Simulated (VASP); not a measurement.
# CrCoC6N6 (Fm-3m) in VASP: single point with PBE

Aim: the single point of CrCoC6N6 with PBE.

All numbers are computed with VASP 6.6.1; they aren't measurements. Logs are shortened: lines on timing, memory, paths and dates and some standing lists are left out, and cuts for length are marked.

### Step 1. The cell of the first run

The structure is cubic, space group Fm-3m (No. 225). The conventional cell has a = 10.149 Å, b = 10.149 Å, c = 10.149 Å, α = 90.00°, β = 90.00°, γ = 90.00°. Within 2.7 Å of Cr (site symmetry m-3m) lie 6 C at 2.04 Å. Co (site symmetry m-3m) has 6 N at 1.87 Å within 2.5 Å. Within 1.6 Å of C (site symmetry 4mm) lie 1 N at 1.16 Å. Within 1.6 Å of N (site symmetry 4mm) lie 1 C at 1.16 Å.

### Step 2. Single point, PBE, collinear spin, ferromagnetic start

Contents of INCAR:

```
SYSTEM = CrCoC6N6
PREC = Accurate
ENCUT = 600
EDIFF = 1E-6
ISMEAR = 0
SIGMA = 0.02
LREAL = .False.
LASPH = .True.
NELM = 200
ALGO = Normal
ISIF = 2
LWAVE = .False.
LCHARG = .True.
ISPIN = 2
MAGMOM = 2.33 0 0 0 0 0 0 0 0 0 0 0 0 0
LORBIT = 11
LMAXMIX = 4
GGA = PE
LELF = .True.
LVHAR = .True.
NBANDS = 54
GGA_COMPAT = .False.
```

Contents of KPOINTS:

```
regular mesh
0
Gamma
  6 6 6
  0 0 0
```

Contents of POSCAR:

```
CrCoC6N6
1.0
    0.0000000000      5.0743463140      5.0743463140
    5.0743463140      0.0000000000      5.0743463140
    5.0743463140      5.0743463140      0.0000000000
Cr Co C N
1 1 6 6
Direct
    0.0000000000      0.0000000000      0.0000000000
    0.5000000000      0.5000000000      0.5000000000
    0.7991429590      0.2008570410      0.2008570410
    0.2008570410      0.7991429590      0.2008570410
    0.2008570410      0.2008570410      0.7991429590
    0.2008570410      0.7991429590      0.7991429590
    0.7991429590      0.2008570410      0.7991429590
    0.7991429590      0.7991429590      0.2008570410
    0.6844593558      0.3155406442      0.3155406442
    0.3155406442      0.6844593558      0.3155406442
    0.3155406442      0.3155406442      0.6844593558
    0.3155406442      0.6844593558      0.6844593558
    0.6844593558      0.3155406442      0.6844593558
    0.6844593558      0.6844593558      0.3155406442
```

Potentials or basis: VASP PAW PBE potentials, release 64 (Cr_pv, Co, C, N).

The run is started by

```console
cat potpaw_PBE.64/Cr_pv/POTCAR potpaw_PBE.64/Co/POTCAR potpaw_PBE.64/C/POTCAR potpaw_PBE.64/N/POTCAR > POTCAR
mpirun -np 1 vasp_std > vasp.out
```

OUTCAR:

```text
SYSTEM = CrCoC6N6
   PREC = Accurate
   ENCUT = 600
   EDIFF = 1E-6
   ISMEAR = 0
   LREAL = .False.
   LASPH = .True.
   NELM = 200
   ISIF = 2
   ISPIN = 2
   LORBIT = 11
   GGA = PE

 ion  position               nearest neighbor table
   1  0.000  0.000  0.000-   3 2.04   4 2.04   5 2.04   6 2.04   7 2.04   8 2.04
   2  0.500  0.500  0.500-   9 1.87  10 1.87  11 1.87  12 1.87  13 1.87  14 1.87
   3  0.799  0.201  0.201-   9 1.16   1 2.04
   4  0.201  0.799  0.201-  10 1.16   1 2.04
   5  0.201  0.201  0.799-  11 1.16   1 2.04
   6  0.201  0.799  0.799-  12 1.16   1 2.04
   7  0.799  0.201  0.799-  13 1.16   1 2.04
   8  0.799  0.799  0.201-  14 1.16   1 2.04
   9  0.684  0.316  0.316-   3 1.16   2 1.87
  10  0.316  0.684  0.316-   4 1.16   2 1.87
  11  0.316  0.316  0.684-   5 1.16   2 1.87
  12  0.316  0.684  0.684-   6 1.16   2 1.87
  13  0.684  0.316  0.684-   7 1.16   2 1.87
  14  0.684  0.684  0.316-   8 1.16   2 1.87

  LATTYP: Found a face centered cubic cell.
 ALAT       =    10.1486926280

  Lattice vectors:

 A1 = (   0.0000000000,   5.0743463140,   5.0743463140)
 A2 = (   5.0743463140,   0.0000000000,   5.0743463140)
 A3 = (   5.0743463140,   5.0743463140,   0.0000000000)

Analysis of symmetry for initial positions (statically):
=====================================================================
 Subroutine PRICEL returns:
 Original cell was already a primitive cell.

 Routine SETGRP: Setting up the symmetry group for a
 face centered cubic supercell.

 Subroutine GETGRP returns: Found 48 space group operations
 (whereof 48 operations were pure point group operations)
 out of a pool of 48 trial point group operations.

The static configuration has the point symmetry O_h .

Analysis of symmetry for dynamics (positions and initial velocities):
=====================================================================
 Subroutine PRICEL returns:
 Original cell was already a primitive cell.

 Routine SETGRP: Setting up the symmetry group for a
 face centered cubic supercell.

 Subroutine GETGRP returns: Found 48 space group operations
 (whereof 48 operations were pure point group operations)
 out of a pool of 48 trial point group operations.

The dynamic configuration has the point symmetry O_h .

Analysis of structural, dynamic, and magnetic symmetry:
=====================================================================
 Subroutine PRICEL returns:
 Original cell was already a primitive cell.

 Routine SETGRP: Setting up the symmetry group for a
 face centered cubic supercell.

 Subroutine GETGRP returns: Found 48 space group operations
 (whereof 48 operations were pure point group operations)
 out of a pool of 48 trial point group operations.

The overall configuration has the point symmetry O_h .

 Subroutine INISYM returns: Found 48 space group operations
 (whereof 48 operations are pure point group operations),
 and found     1 'primitive' translations

----------------------------------------------------------------------------------------

                                     Primitive cell

  volume of cell :     261.3186

  direct lattice vectors                    reciprocal lattice vectors
     0.000000000  5.074346314  5.074346314    -0.098534859  0.098534859  0.098534859
     5.074346314  0.000000000  5.074346314     0.098534859 -0.098534859  0.098534859
     5.074346314  5.074346314  0.000000000     0.098534859  0.098534859 -0.098534859

  length of vectors
     7.176209377  7.176209377  7.176209377     0.170667383  0.170667383  0.170667383

  position of ions in fractional coordinates (direct lattice)
     0.000000000  0.000000000  0.000000000
     0.500000000  0.500000000  0.500000000
     0.799142959  0.200857041  0.200857041
     0.200857041  0.799142959  0.200857041
     0.200857041  0.200857041  0.799142959
     0.200857041  0.799142959  0.799142959
     0.799142959  0.200857041  0.799142959
     0.799142959  0.799142959  0.200857041
     0.684459356  0.315540644  0.315540644
     0.315540644  0.684459356  0.315540644
     0.315540644  0.315540644  0.684459356
     0.315540644  0.684459356  0.684459356
     0.684459356  0.315540644  0.684459356
     0.684459356  0.684459356  0.315540644
[... 84 lines left out ...]
   IBRION =     -1    ionic relax: 0-MD 1-quasi-New 2-CG
   NFREE  =      0    steps in history (QN), initial steepest desc. (CG)
   ISIF   =      2    stress and relaxation
   ISYM   =      2    0-nonsym 1-usesym 2-fastsym
   POTIM  = 0.5000    time-step for ionic-motion
   TEBEG  =    0.0;   TEEND  =   0.0 temperature during run
   PSTRESS=    0.0 pullay stress
   NELECT =      75.0000    total number of electrons
   NUPDOWN=      -1.0000    fix difference up-down
   EMIN   =  10.00;   EMAX   =-10.00  energy-range for DOS
   EFERMI =   0.00;   METHOD = LEGACY
   ISMEAR =     0;   SIGMA  =   0.02  broadening in eV -4-tet -1-fermi 0-gaus
   EFERMI_NEDOS =   21; number of points for ismear=-14 and -15
   IALGO  =     38    algorithm
   IMIX   =      4    mixing-type and parameters
     AMIX     =   0.40;   BMIX     =  1.00
     AMIX_MAG =   1.60;   BMIX_MAG =  1.00
  volume/ion in A,a.u.               =      18.67       125.96
  Fermi-wavevector in a.u.,A,eV,Ry     =   1.079871  2.040660 15.866040  1.166121
  Thomas-Fermi vector in A             =   2.215847
   LORBIT       =     11    0 simple, 1 ext, 2 COOP (PROOUT), +10 PAW based schemes
   GGA     = PE    functional components
   LHFCALC =     F    Hartree Fock is set to
   AEXX    =    0.0000 exact exchange contribution
   IVDW    =     0    specifies the selected vdW correction
   LEPSILON=     F    determine dielectric tensor
   LRPA    =     F    only Hartree local field effects (RPA)
 spin polarized calculation
 Gauss-broadening in eV      SIGMA  =   0.02
  energy-cutoff  :      600.00
  volume of cell :      261.32
 maximum number of plane-waves:      8754
 NGX is ok and might be reduce to    60
   NGX = 29   NGY = 29   NGZ = 29

 number of electron      75.0000000 magnetization       3.0001887

 Free energy of the ion-electron system (eV)
  ---------------------------------------------------
  ext. energy  EPLUGINS =         0.00000000
  ---------------------------------------------------
  free energy    TOTEN  =      -117.15631324 eV

  energy without entropy =     -117.15631324  energy(sigma->0) =     -117.15631324

 E-fermi :  -1.6907     XC(G=0):  -7.1368

 val. band max:       -1.8599206945   @ k =   0.0000   0.0000   0.0000
 cond. band min:      -0.0130967882   @ k =   0.5000   0.5000   0.0000
 fundamental gap:      1.8468239064
 Fermi energy:        -1.6906585958

 spin component 1

 k-point     1 :       0.0000    0.0000    0.0000
  band No.  band energies     occupation
      1     -45.0686      1.00000
      2     -45.0685      1.00000
      3     -45.0685      1.00000
      4     -19.0598      1.00000
      5     -18.6606      1.00000
      6     -18.6606      1.00000
[... 821 lines left out ...]
     48       4.0153      0.00000
     49       4.0156      0.00000
 Fermi energy:        -1.6906585958

 spin component 2

 k-point     1 :       0.0000    0.0000    0.0000
  band No.  band energies     occupation
      1     -42.5043      1.00000
      2     -42.5042      1.00000
      3     -42.5042      1.00000
      4     -18.9896      1.00000
      5     -18.5954      1.00000
      6     -18.5953      1.00000
[... 821 lines left out ...]
     48       4.0888      0.00000
     49       4.2727      0.00000
 [bands above 49 left out]

------------------------ aborting loop because EDIFF is reached ----------------------------------------

  FORCE on cell =-STRESS in cart. coord.  units (eV):
  Direction    XX          YY          ZZ          XY          YZ          ZX
  --------------------------------------------------------------------------------------
  -------------------------------------------------------------------------------------
  Total        0.4831426      0.4831426      0.4831426      0.0000000      0.0000000     -0.0000000
  in kB        2.9622085      2.9622085      2.9622085      0.0000000      0.0000000     -0.0000000
  external PRESSURE =       2.9622085 kB  Pullay stress =       0.0000000 kB

 VOLUME and BASIS-vectors are now :
 -----------------------------------------------------------------------------
  energy-cutoff  :      600.00
  volume of cell :      261.32
      direct lattice vectors                 reciprocal lattice vectors
     0.000000000  5.074346314  5.074346314    -0.098534859  0.098534859  0.098534859
     5.074346314  0.000000000  5.074346314     0.098534859 -0.098534859  0.098534859
     5.074346314  5.074346314  0.000000000     0.098534859  0.098534859 -0.098534859

 POSITION                                       TOTAL-FORCE (eV/Angst)
 -----------------------------------------------------------------------------------
      0.00000      0.00000      0.00000        -0.000000      0.000000      0.000000
      5.07435      5.07435      5.07435        -0.000000      0.000000      0.000000
      2.03844      5.07435      5.07435        -0.372052      0.000000      0.000000
      5.07435      2.03844      5.07435        -0.000000     -0.372052      0.000000
      5.07435      5.07435      2.03844        -0.000000      0.000000     -0.372052
      8.11026      5.07435      5.07435         0.372052      0.000000      0.000000
      5.07435      8.11026      5.07435        -0.000000      0.372052      0.000000
      5.07435      5.07435      8.11026        -0.000000      0.000000      0.372052
      3.20233      5.07435      5.07435         0.395692      0.000000      0.000000
      5.07435      3.20233      5.07435        -0.000000      0.395692      0.000000
      5.07435      5.07435      3.20233        -0.000000      0.000000      0.395692
      6.94637      5.07435      5.07435        -0.395692      0.000000      0.000000
      5.07435      6.94637      5.07435        -0.000000     -0.395692      0.000000
      5.07435      5.07435      6.94637        -0.000000      0.000000     -0.395692
 -----------------------------------------------------------------------------------
    total drift:                               -0.000000     -0.000000      0.000000

  FREE ENERGIE OF THE ION-ELECTRON SYSTEM (eV)
  ---------------------------------------------------
  free  energy   TOTEN  =      -117.1563132360 eV

  energy  without entropy=     -117.1563132360  energy(sigma->0) =     -117.15631324

 total charge

# of ion       s       p       d       tot
------------------------------------------
    1        0.353   6.487   4.051  10.892
    2        0.478   0.862   7.267   8.606
    3        0.957   1.628   0.000   2.585
    4        0.957   1.628   0.000   2.585
    5        0.957   1.628   0.000   2.585
    6        0.957   1.628   0.000   2.585
    7        0.957   1.628   0.000   2.585
    8        0.957   1.628   0.000   2.585
    9        1.292   2.605   0.000   3.897
   10        1.292   2.605   0.000   3.897
   11        1.292   2.605   0.000   3.897
   12        1.292   2.605   0.000   3.897
   13        1.292   2.605   0.000   3.897
   14        1.292   2.605   0.000   3.897
--------------------------------------------------
tot         14.323  32.751  11.318  58.392

 magnetization (x)

# of ion       s       p       d       tot
------------------------------------------
    1        0.019   0.037   2.490   2.546
    2       -0.002  -0.005   0.050   0.043
    3       -0.013  -0.034   0.000  -0.047
    4       -0.013  -0.034   0.000  -0.047
    5       -0.013  -0.034   0.000  -0.047
    6       -0.013  -0.034   0.000  -0.047
    7       -0.013  -0.034   0.000  -0.047
    8       -0.013  -0.034   0.000  -0.047
    9        0.002   0.066   0.000   0.068
   10        0.002   0.066   0.000   0.068
   11        0.002   0.066   0.000   0.068
   12        0.002   0.066   0.000   0.068
   13        0.002   0.066   0.000   0.068
   14        0.002   0.066   0.000   0.068
--------------------------------------------------
tot         -0.047   0.224   2.539   2.717
```

It took 14 min on 1 thread of Intel Xeon 6975P-C (Granite Rapids), shared host; peak memory 0.95 GiB.

What came out:

```
Free energy                                           : -117.1563 eV
Pressure                                              : 0.3 GPa
Largest force                                         : 0.396 eV/Å
Band gap on the k mesh                                : 1.85 eV
Net moment                                            : 3.00 μB per cell
Site moments                                          : Cr +2.55; Co +0.04; C -0.05; N +0.07 μB
Valence electrons inside the program's atomic spheres : Cr 10.89; Co 8.61; C 2.58; N 3.90
```

Forces on the atoms (eV/Å):
```
Cr   0.000  0.000  0.000
Co   0.000  0.000  0.000
C   -0.372  0.000  0.000
C    0.000 -0.372  0.000
C    0.000  0.000 -0.372
C    0.372  0.000  0.000
C    0.000  0.372  0.000
C    0.000  0.000  0.372
N    0.396  0.000  0.000
N    0.000  0.396  0.000
N    0.000  0.000  0.396
N   -0.396  0.000  0.000
N    0.000 -0.396  0.000
N    0.000  0.000 -0.396
```

Levels at points of the mesh, in eV from the valence-band top:
Spin up:
```tsv
k point	band 37	band 38	band 39	band 40	band 41	band 42
(0.00, 0.00, 0.00)	0.00	0.00	0.00	1.85	1.85	4.46
(0.50, 0.00, 0.00)	-0.28	-0.25	-0.25	2.11	2.11	4.27
(0.50, 0.50, 0.00)	-0.06	-0.06	0.00	1.85	2.00	4.22
```
Spin down:
```tsv
k point	band 34	band 35	band 36	band 37	band 38	band 39
(0.00, 0.00, 0.00)	-1.19	-1.19	-1.19	1.96	1.96	1.96
(0.50, 0.00, 0.00)	-0.78	-0.78	-0.74	1.89	1.96	1.96
(0.50, 0.50, 0.00)	-1.20	-0.66	-0.66	1.97	1.99	2.07
```

A k mesh can miss the band edges.
